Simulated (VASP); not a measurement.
Here is a VASP 6.6.1 calculation.

POSCAR

```
PbS
1.0
    2.9546766125     -2.9689065328      0.2885572983
    2.9546766125      2.9689065328      0.2885572983
   -0.5836033582      0.0000000000      5.9261748063
Pb S
2 2
Direct
    0.7499848290      0.7499848290      0.7500022824
    0.2500151710      0.2500151710      0.2499977176
    0.2500755424      0.2500755424      0.7500279570
    0.7499244576      0.7499244576      0.2499720430
```

Contents of INCAR.step1:

```
ALGO = Normal ; EDIFF = 1E-5
ENCUT = 520 ; GGA = PE
ISIF = 2 ; ISMEAR = 0
LASPH = True ; LCHARG = False
LREAL = False ; LWAVE = True
NBANDS = 28 ; NELM = 60
PREC = Accurate ; SIGMA = 0.01
```

The input INCAR.step2:

```
ALGO = Normal ; EDIFF = 1E-6
ENCUT = 520 ; GGA = PE
HFSCREEN = 0.2079 ; ISIF = 2
ISMEAR = 0 ; ISTART = 1
LASPH = True ; LCHARG = False
LHFCALC = True ; LREAL = False
LWAVE = False ; NBANDS = 28
NELM = 60 ; PREC = Accurate
PRECFOCK = Normal ; SIGMA = 0.01
```

Contents of KPOINTS:

```
k-points
0
Gamma
  4 4 2
```

Potentials or basis: VASP PAW PBE potentials, release 64 (Pb_d, S).

Run with:

```bash
$ cat potpaw_PBE.64/Pb_d/POTCAR potpaw_PBE.64/S/POTCAR > POTCAR
$ cp INCAR.step1 INCAR
$ mpirun -np 1 vasp_std > vasp.out
$ cp INCAR.step2 INCAR
$ mpirun -np 1 vasp_std > vasp.out
```

**Question.** Predict the pressure.

**Answer.** 1.7 GPa.

**Question.** Estimate the band gap on the k mesh.

**Answer.** 0.84 eV.

Stress tensor (GPa, compression positive):
```
 0.15  0.00 -0.46
 0.00  0.10  0.00
-0.46  0.00  4.99
```

Caveat: the k points lie up to 0.53 Å⁻¹ apart; the PAW data sets were made with another functional, which shifts forces and pressure a little; spin-orbit coupling is left out, which moves the levels of the heavy elements. A k mesh can miss the band edges.

Time and hardware: the HSE06 single point behind this (4 atoms in its input) took 50 min on one MPI rank of virtual AMD Turin. The host was shared with other jobs, which can slow a run.
